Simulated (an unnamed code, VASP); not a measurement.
# Two plane-wave programs on Hf5C3

```
Hf C
1.0
     4.72202    0.00000    0.00000
    -2.36101    4.08939    0.00000
     0.00000    0.00000    6.77516
Hf C
5 3
Cartesian
  3.5089 0.7004 3.3876
  2.3610 2.6886 3.3876
  1.2131 0.7004 3.3876
  0.0000 0.0000 2.0336
  0.0000 0.0000 4.7415
  2.3610 1.3631 4.8296
  2.3610 1.3631 1.9456
  0.0000 2.7263 3.3876
```

Alike in both runs: task relaxation of cell and atoms; functional PBE; k mesh 4 × 4 × 3; occupations gaussian, width 0.2 eV; no spin polarisation.

```csv
,VASP,unnamed code
version,VASP 6.6.1,unnamed code
potentials or method,"VASP PAW PBE potentials, release 64 (Hf_pv, C), cutoff 600 eV","scalar-relativistic, plane waves, PAW"
valence electrons in the cell,62,142
```

```csv
,VASP,unnamed code,unnamed code less VASP
"gap on the k mesh at the Fermi level, each at its own relaxed structure (eV)",none,none,-
relaxed volume (Å³/atom),24.42,24.35,-0.073
relaxed cell length with the largest relative difference (Å),5.413,5.407,-0.0058
```

A gap of «none» marks a metal or a gap that the smearing closes. VASP's potentials hold 62 valence electrons a cell and the unnamed code's 142, so a difference there can come from the potentials and not from the codes.

The k mesh is coarse, so the values compare programs but aren't converged. Neither program's run includes spin-orbit coupling. Noted on VASP's run: the volume moved by over 15 %.

Time and hardware:

|  | VASP | unnamed code |
| --- | --- | --- |
| wall time | not given | 103 s |
| run on | 1 core | 1 thread |
| processor | AMD EPYC 7R43 (Zen 3) | Intel Xeon 6975P-C (Granite Rapids) |
| launch command | `mpirun -np 1 vasp_std > vasp.out` | `dft run input.yaml --threads 1 --pin off --max-ram 2560MiB --backend cpu --events-out ev --progress --plain --runs-dir out` |

Each time is that of a single run on a host shared with other jobs, which can slow it. The unnamed code's time covers its whole relaxation, of 11 steps. The unnamed code was a development build. These times show the scale of the cost.
